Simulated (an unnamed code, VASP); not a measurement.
**Si3C in VASP and in the unnamed code**

```
CELL_PARAMETERS angstrom
2.74344 0.00000 0.00000
0.00000 2.74344 0.00000
0.00000 0.00000 7.75961
ATOMIC_POSITIONS crystal
Si 0.00000 0.00000 0.00000
Si 0.50000 0.50000 0.25000
Si 0.50000 0.50000 0.75000
C 0.00000 0.00000 0.50000
```

Alike in both runs: task single point; functional PBE; k mesh 6 × 6 × 2; occupations gaussian, width 0.1 eV; no spin polarisation.

|  | VASP | unnamed code |
| --- | --- | --- |
| version | VASP 6.6.1 | unnamed code |
| potentials or method | VASP PAW PBE potentials, release 64 (Si, C) | scalar-relativistic, plane waves, PAW |
| plane-wave cutoff (eV) | 520 | 420 |
| valence electrons in the cell | 16 | 16 |

The unnamed code gave:

- gap on the k mesh at the Fermi level (eV): none
- pressure (GPa): -10.6
- traceless stress, the component that is largest in VASP (GPa): -7.30
- rms of the force components (eV/Å): 0.423

Which values does VASP return?

gap on the k mesh at the Fermi level (eV): none; pressure (GPa): -10.6; traceless stress, the component that is largest in VASP (GPa): -7.29; rms of the force components (eV/Å): 0.422.

Atom by atom the forces differ by 0.001 eV/Å (rms over components). A gap of «none» marks a metal or a gap that the smearing closes. With one functional, cell and mesh, what is left measures potentials, basis and numerics.

The k mesh is coarse, so the values compare programs but aren't converged.

Time and hardware:

- unnamed code: 2.5 s of wall time on 1 thread of an Intel Xeon at 2.7 GHz, started by `dft run input.yaml --threads 1 --pin off --max-ram 2560MiB --backend cpu --events-out ev --progress --plain --runs-dir out`.

Each time is that of a single run on a shared host, so it is rough. A time includes anything else that the run computed. The unnamed code was a development build. These times show the scale of the cost.
